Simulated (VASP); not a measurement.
# KFeP2O8 (C2/m) in VASP: single point with PBEsol

Aim: the single point of KFeP2O8 with PBEsol.

Program: VASP 6.6.1. These are calculated values, not measurements. Logs are shortened: lines on timing, memory, paths and dates and some standing lists are left out, and cuts for length are marked.

### Step 1. The cell of the first run

Symmetry: C2/m, No. 12, monoclinic system. Conventional cell: a = 8.476 Å, b = 5.105 Å, c = 8.628 Å, α = 90.00°, β = 93.21°, γ = 90.00°. Within 2.5 Å of Fe (site symmetry 2/m) lie 6 O at 1.89 to 1.91 Å. O (site symmetry m) has 1 P at 1.52 Å and 1 Fe at 1.89 Å within 2.0 Å. O (site symmetry m) has 1 P at 1.42 Å within 1.9 Å. Within 2.0 Å of O (site symmetry 1) lie 1 P at 1.51 Å and 1 Fe at 1.91 Å. P (site symmetry m) has 4 O at 1.42 to 1.52 Å within 1.9 Å. K (site symmetry 2/m) has 12 O at 3.08 to 4.12 Å and 6 P at 3.83 to 4.13 Å and 2 Fe at 4.31 Å within 4.4 Å.

### Step 2. Single point, PBEsol

File INCAR:

```
SYSTEM = KFeP2O8
  PREC = Accurate
  ENCUT = 520
  EDIFF = 1E-6
  ISMEAR = 1
  SIGMA = 0.2839
  LREAL = .FALSE.
  LASPH = .TRUE.
  NELM = 100
  ALGO = Fast
  ISIF = 2
  LWAVE = .FALSE.
  LCHARG = .TRUE.
  GGA = PS
  LELF = .TRUE.
  LVHAR = .TRUE.
  NBANDS = 50
```

File KPOINTS:

```
regular mesh
0
G
  6 6 3
  0 0 0
```

File POSCAR:

```
KFeP2O8
1.0
    4.2380262500      2.5523813500      0.0000000000
    4.2380262500     -2.5523813500      0.0000000000
    0.4831470800      0.0000000000     -8.6147784200
Fe O P K
1 8 2 1
Direct
    0.0000000000      0.0000000000      0.5000000000
    0.7888000000      0.7888000000      0.5811000000
    0.2112000000      0.2112000000      0.4189000000
    0.6787000000      0.6787000000      0.8510000000
    0.3213000000      0.3213000000      0.1490000000
    0.3119000000      0.7859000000      0.6478000000
    0.2141000000      0.6881000000      0.3522000000
    0.6881000000      0.2141000000      0.3522000000
    0.7859000000      0.3119000000      0.6478000000
    0.6436000000      0.6436000000      0.6925000000
    0.3564000000      0.3564000000      0.3075000000
    0.0000000000      0.0000000000      0.0000000000
```

Potentials or basis: VASP PAW PBE potentials, release 64 (Fe, O, P, K_sv).

Launch:

```
> cat potpaw_PBE.64/Fe/POTCAR potpaw_PBE.64/O/POTCAR potpaw_PBE.64/P/POTCAR potpaw_PBE.64/K_sv/POTCAR > POTCAR
> mpirun -np 1 vasp_std > vasp.out
```

OUTCAR:

```text
SYSTEM = KFeP2O8
   PREC = Accurate
   ENCUT = 520
   EDIFF = 1E-6
   ISMEAR = 1
   LREAL = .FALSE.
   LASPH = .TRUE.
   NELM = 100
   ISIF = 2
   GGA = PS

 ion  position               nearest neighbor table
   1  0.000  0.000  0.500-   2 1.89   3 1.89   6 1.91   7 1.91   8 1.91   9 1.91
   2  0.789  0.789  0.581-  10 1.52   1 1.89
   3  0.211  0.211  0.419-  11 1.52   1 1.89
   4  0.679  0.679  0.851-  10 1.42
   5  0.321  0.321  0.149-  11 1.42
   6  0.312  0.786  0.648-  10 1.51   1 1.91
   7  0.214  0.688  0.352-  11 1.51   1 1.91
   8  0.688  0.214  0.352-  11 1.51   1 1.91
   9  0.786  0.312  0.648-  10 1.51   1 1.91
  10  0.644  0.644  0.693-   4 1.42   6 1.51   9 1.51   2 1.52
  11  0.356  0.356  0.307-   5 1.42   7 1.51   8 1.51   3 1.52
  12  0.000  0.000  0.000-

  LATTYP: Found a base centered monoclinic cell.
 ALAT       =     8.4760525000
 B/A-ratio  =     0.6022570884
 C/A-ratio  =     1.0179639729
 COS(beta)  =    -0.0559955240

  Lattice vectors:

 A1 = (  -4.2380262500,  -2.5523813500,   0.0000000000)
 A2 = (  -4.2380262500,   2.5523813500,   0.0000000000)
 A3 = (   0.4831470800,   0.0000000000,  -8.6147784200)

Analysis of symmetry for initial positions (statically):
=====================================================================
 Subroutine PRICEL returns:
 Original cell was already a primitive cell.

 Routine SETGRP: Setting up the symmetry group for a
 base centered monoclinic supercell.

 Subroutine GETGRP returns: Found  4 space group operations
 (whereof  4 operations were pure point group operations)
 out of a pool of  4 trial point group operations.

The static configuration has the point symmetry C_2h.

Analysis of symmetry for dynamics (positions and initial velocities):
=====================================================================
 Subroutine PRICEL returns:
 Original cell was already a primitive cell.

 Routine SETGRP: Setting up the symmetry group for a
 base centered monoclinic supercell.

 Subroutine GETGRP returns: Found  4 space group operations
 (whereof  4 operations were pure point group operations)
 out of a pool of  4 trial point group operations.

The dynamic configuration has the point symmetry C_2h.

 Subroutine INISYM returns: Found  4 space group operations
 (whereof  4 operations are pure point group operations),
 and found     1 'primitive' translations

----------------------------------------------------------------------------------------

                                     Primitive cell

  volume of cell :     186.3731

  direct lattice vectors                    reciprocal lattice vectors
     4.238026250  2.552381350  0.000000000     0.117979449  0.195895492  0.006616703
     4.238026250 -2.552381350  0.000000000     0.117979449 -0.195895492  0.006616703
     0.483147080  0.000000000 -8.614778420     0.000000000  0.000000000 -0.116079596

  length of vectors
     4.947273699  4.947273699  8.628316077     0.228774943  0.228774943  0.116079596

  position of ions in fractional coordinates (direct lattice)
     0.000000000  0.000000000  0.500000000
     0.788800000  0.788800000  0.581100000
     0.211200000  0.211200000  0.418900000
     0.678700000  0.678700000  0.851000000
     0.321300000  0.321300000  0.149000000
     0.311900000  0.785900000  0.647800000
     0.214100000  0.688100000  0.352200000
     0.688100000  0.214100000  0.352200000
     0.785900000  0.311900000  0.647800000
     0.643600000  0.643600000  0.692500000
     0.356400000  0.356400000  0.307500000
     0.000000000  0.000000000  0.000000000

  ion indices of the primitive-cell ions
   primitive index   ion index
                 1           1
                 2           2
                 3           3
                 4           4
                 5           5
                 6           6
                 7           7
                 8           8
                 9           9
                10          10
                11          11
                12          12

----------------------------------------------------------------------------------------

 KPOINTS: regular mesh

Automatic generation of k-mesh.
 Grid dimensions read from file:
 generate k-points for:    6    6    3

 Generating k-lattice:

  Cartesian coordinates                     Fractional coordinates (reciprocal lattice)
     0.019663241  0.032649249  0.001102784     0.166666667  0.000000000  0.000000000
     0.019663241 -0.032649249  0.001102784     0.000000000  0.166666667  0.000000000
     0.000000000  0.000000000 -0.038693199     0.000000000  0.000000000  0.333333333

  Length of vectors
     0.038129157  0.038129157  0.038693199

  Shift w.r.t. Gamma in fractional coordinates (k-lattice)
     0.000000000  0.000000000  0.000000000

 Subroutine IBZKPT returns following result:
 ===========================================

 Found     34 irreducible k-points:

 Following reciprocal coordinates:
            Coordinates               Weight
  0.000000  0.000000  0.000000      1.000000
  0.166667 -0.000000 -0.000000      4.000000
  0.333333  0.000000  0.000000      4.000000
  0.500000  0.000000  0.000000      2.000000
  0.166667  0.166667 -0.000000      2.000000
  0.333333  0.166667 -0.000000      4.000000
[... 16 lines left out ...]
 -0.333333  0.166667  0.333333      4.000000
 -0.166667  0.166667  0.333333      4.000000
 [... further k-points ...]
   k-points           NKPTS =     34   k-points in BZ     NKDIM =     34   number of bands    NBANDS=     50
   number of dos      NEDOS =    301   number of ions     NIONS =     12
   total plane-waves  NPLWV = 102400
   dimension x,y,z NGX =    40 NGY =   40 NGZ =   64
   dimension x,y,z NGXF=    80 NGYF=   80 NGZF=  128
   ions per type =               1   8   2   1
   NGX,Y,Z   is equivalent  to a cutoff of  13.44, 13.44, 12.33 a.u.
   NGXF,Y,Z  is equivalent  to a cutoff of  26.88, 26.88, 24.66 a.u.
 SYSTEM =  KFeP2O8
   PREC   = accura    normal or accurate (medium, high low for compatibility)
   ISTART =      0    job   : 0-new  1-cont  2-samecut
   ICHARG =      2    charge: 1-file 2-atom 10-const
   ISPIN  =      1    spin polarized calculation?
   LNONCOLLINEAR =      F non collinear calculations
   LSORBIT =      F    spin-orbit coupling
   LASPH  =      T    aspherical Exc in radial PAW
   ENCUT  =  520.0 eV  38.22 Ry    6.18 a.u.   9.20  9.20 16.04*2*pi/ulx,y,z
   NELM   =    100;   NELMIN=  2; NELMDL= -5     # of ELM steps
   EDIFF  = 0.1E-05   stopping-criterion for ELM
   LREAL  =      F    real-space projection
   EDIFFG = 0.1E-04   stopping-criterion for IOM
   NSW    =      0    number of steps for IOM
   IBRION =     -1    ionic relax: 0-MD 1-quasi-New 2-CG
   NFREE  =      0    steps in history (QN), initial steepest desc. (CG)
   ISIF   =      2    stress and relaxation
   ISYM   =      2    0-nonsym 1-usesym 2-fastsym
   POTIM  = 0.5000    time-step for ionic-motion
   TEBEG  =    0.0;   TEEND  =   0.0 temperature during run
   PSTRESS=    0.0 pullay stress
   NELECT =      75.0000    total number of electrons
   NUPDOWN=      -1.0000    fix difference up-down
   EMIN   =  10.00;   EMAX   =-10.00  energy-range for DOS
   EFERMI =   0.00;   METHOD = LEGACY
   ISMEAR =     1;   SIGMA  =   0.28  broadening in eV -4-tet -1-fermi 0-gaus
   EFERMI_NEDOS =   21; number of points for ismear=-14 and -15
   IALGO  =     68    algorithm
   IMIX   =      4    mixing-type and parameters
     AMIX     =   0.40;   BMIX     =  1.00
     AMIX_MAG =   1.60;   BMIX_MAG =  1.00
  volume/ion in A,a.u.               =      15.53       104.81
  Fermi-wavevector in a.u.,A,eV,Ry     =   1.208651  2.284019 19.875888  1.460837
  Thomas-Fermi vector in A             =   2.344252
   LORBIT       =      0    0 simple, 1 ext, 2 COOP (PROOUT), +10 PAW based schemes
   GGA     = PS    functional components
   LHFCALC =     F    Hartree Fock is set to
   AEXX    =    0.0000 exact exchange contribution
   IVDW    =     0    specifies the selected vdW correction
   LEPSILON=     F    determine dielectric tensor
   LRPA    =     F    only Hartree local field effects (RPA)
 non-spin polarized calculation
 RMM-DIIS sequential band-by-band and
 Methfessel and Paxton  Order N= 1 SIGMA  =   0.28
  energy-cutoff  :      520.00
  volume of cell :      186.37
 maximum number of plane-waves:      5038
 NGX is ok and might be reduce to    40
   NGX = 19   NGY = 19   NGZ = 33

 number of electron      75.0000001 magnetization

 Free energy of the ion-electron system (eV)
  ---------------------------------------------------
  ext. energy  EPLUGINS =         0.00000000
  ---------------------------------------------------
  free energy    TOTEN  =       -83.49778761 eV

  energy without entropy =      -83.46563301  energy(sigma->0) =      -83.48706941

 E-fermi :  -0.4773     XC(G=0):  -8.4672

 val. band max:       -0.4786579952   @ k =   0.5000   0.3333   0.0000
 cond. band min:      -0.4745303008   @ k =  -0.3333   0.5000   0.3333
 fundamental gap:      0.0041276944
 Fermi energy:        -0.4773151025

 k-point     1 :       0.0000    0.0000    0.0000
  band No.  band energies     occupation
      1     -28.2761      2.00000
      2     -21.6889      2.00000
      3     -21.4386      2.00000
      4     -18.7608      2.00000
      5     -18.6124      2.00000
      6     -18.5712      2.00000
[... 41 lines left out ...]
     48       9.3334      0.00000
     49       9.5288      0.00000

 k-point     2 :       0.1667   -0.0000   -0.0000
  band No.  band energies     occupation
      1     -28.2757      2.00000
      2     -21.6477      2.00000
      3     -21.4345      2.00000
      4     -18.8195      2.00000
      5     -18.6234      2.00000
      6     -18.5912      2.00000
[... 41 lines left out ...]
     48       9.5478      0.00000
     49       9.5623      0.00000

 k-point     3 :       0.3333    0.0000    0.0000
  band No.  band energies     occupation
      1     -28.2750      2.00000
      2     -21.5531      2.00000
      3     -21.4328      2.00000
      4     -18.9669      2.00000
      5     -18.6419      2.00000
      6     -18.6127      2.00000
[... 41 lines left out ...]
     48       9.6217      0.00000
     49       9.9804      0.00000

 k-point     4 :       0.5000    0.0000    0.0000
  band No.  band energies     occupation
      1     -28.2746      2.00000
      2     -21.4845      2.00000
      3     -21.4499      2.00000
      4     -19.0483      2.00000
      5     -18.6543      2.00000
      6     -18.6149      2.00000
[... 977 lines left out ...]
     48       9.4598      0.00000
     49       9.8932      0.00000

 k-point    23 :      -0.3333    0.1667    0.3333
  band No.  band energies     occupation
      1     -28.2746      2.00000
      2     -21.4958      2.00000
      3     -21.4382      2.00000
      4     -19.0474      2.00000
      5     -18.6487      2.00000
      6     -18.6174      2.00000
[... 41 lines left out ...]
     48       9.4077      0.00000
     49      10.1523      0.00000

 k-point    24 :      -0.1667    0.1667    0.3333
  band No.  band energies     occupation
      1     -28.2752      2.00000
      2     -21.5804      2.00000
      3     -21.4321      2.00000
      4     -18.9345      2.00000
      5     -18.6275      2.00000
      6     -18.6206      2.00000
[... 41 lines left out ...]
     48       9.5079      0.00000
     49      10.0583      0.00000

 [... further k-points ...]

 [bands above 49 left out]

------------------------ aborting loop because EDIFF is reached ----------------------------------------

  FORCE on cell =-STRESS in cart. coord.  units (eV):
  Direction    XX          YY          ZZ          XY          YZ          ZX
  --------------------------------------------------------------------------------------
  -------------------------------------------------------------------------------------
  Total        1.1936044      0.7176303     10.6426407      0.0000000      0.0000000     -1.8889028
  in kB       10.2609529      6.1691886     91.4906414      0.0000000      0.0000000    -16.2381621
  external PRESSURE =      35.9735943 kB  Pullay stress =       0.0000000 kB

 VOLUME and BASIS-vectors are now :
 -----------------------------------------------------------------------------
  energy-cutoff  :      520.00
  volume of cell :      186.37
      direct lattice vectors                 reciprocal lattice vectors
     4.238026250  2.552381350  0.000000000     0.117979449  0.195895492  0.006616703
     4.238026250 -2.552381350  0.000000000     0.117979449 -0.195895492  0.006616703
     0.483147080  0.000000000 -8.614778420     0.000000000  0.000000000 -0.116079596

 POSITION                                       TOTAL-FORCE (eV/Angst)
 -----------------------------------------------------------------------------------
      0.24157      0.00000     -4.30739        -0.000000     -0.000000     -0.000000
      6.96667      0.00000     -5.00605         2.807907     -0.000000      1.965962
      1.99253      0.00000     -3.60873        -2.807907     -0.000000     -1.965962
      6.16385      0.00000     -7.33118         1.216375     -0.000000     -5.576127
      2.79534      0.00000     -1.28360        -1.216375     -0.000000      5.576127
      4.96549     -1.20983     -5.58065        -1.555336     -2.586342      0.574552
      3.99371     -1.20983     -3.03412         1.555336     -2.586342     -0.574552
      3.99371      1.20983     -3.03412         1.555336      2.586342     -0.574552
      4.96549      1.20983     -5.58065        -1.555336      2.586342      0.574552
      5.78977      0.00000     -5.96573        -0.328819     -0.000000      4.381390
      3.16943      0.00000     -2.64904         0.328819     -0.000000     -4.381390
      0.00000      0.00000      0.00000        -0.000000     -0.000000     -0.000000
 -----------------------------------------------------------------------------------
    total drift:                                0.000000      0.000000      0.000000

  FREE ENERGIE OF THE ION-ELECTRON SYSTEM (eV)
  ---------------------------------------------------
  free  energy   TOTEN  =       -83.4977876109 eV

  energy  without entropy=      -83.4656330072  energy(sigma->0) =      -83.48706941
```

It took 11 min on 1 thread of Intel Xeon Platinum 8488C (Sapphire Rapids), shared host; peak memory 0.49 GiB.

What came out:

| Item | Value |
| --- | --- |
| Free energy | -83.4978 eV |
| Pressure | 3.6 GPa |
| Largest force | 5.707 eV/Å |
| Band gap on the k mesh | zero (an odd number of electrons rules out a gap without spin polarisation) |

Forces on the atoms (eV/Å):
```
Fe   0.000  0.000  0.000
O    2.808  0.000  1.966
O   -2.808  0.000 -1.966
O    1.216  0.000 -5.576
O   -1.216  0.000  5.576
O   -1.555 -2.586  0.575
O    1.555 -2.586 -0.575
O    1.555  2.586 -0.575
O   -1.555  2.586  0.575
P   -0.329  0.000  4.381
P    0.329  0.000 -4.381
K    0.000  0.000  0.000
```

Stress tensor (GPa, compression positive):
```
 1.03  0.00 -1.62
 0.00  0.62  0.00
-1.62  0.00  9.15
```

Levels at points of the mesh, in eV from the Fermi level:
| k point | band 35 | band 36 | band 37 | band 38 | band 39 | band 40 | band 41 | band 42 |
| --- | --- | --- | --- | --- | --- | --- | --- | --- |
| (0.00, 0.00, 0.00) | -0.61 | -0.47 | -0.44 | -0.19 | -0.13 | 1.44 | 1.67 | 5.52 |
| (0.50, 0.00, 0.00) | -0.67 | -0.55 | -0.41 | 0.18 | 0.28 | 1.19 | 1.57 | 7.60 |
| (0.50, 0.50, 0.00) | -0.65 | -0.57 | -0.20 | -0.04 | 0.35 | 1.33 | 1.69 | 7.73 |

Caveat: the cell stands under pressure; the PAW data sets were made with another functional, which shifts forces and pressure a little; an odd number of electrons without spin polarisation forces a metal; a magnetic or distorted state may lie lower; the run has no spin polarisation; semilocal functionals often make such compounds metallic where correlation or magnetic order opens a gap, which also shifts bond lengths. With open d or f shells a metallic result of PBEsol can be an artefact of self-interaction; +U or a hybrid may open a gap.
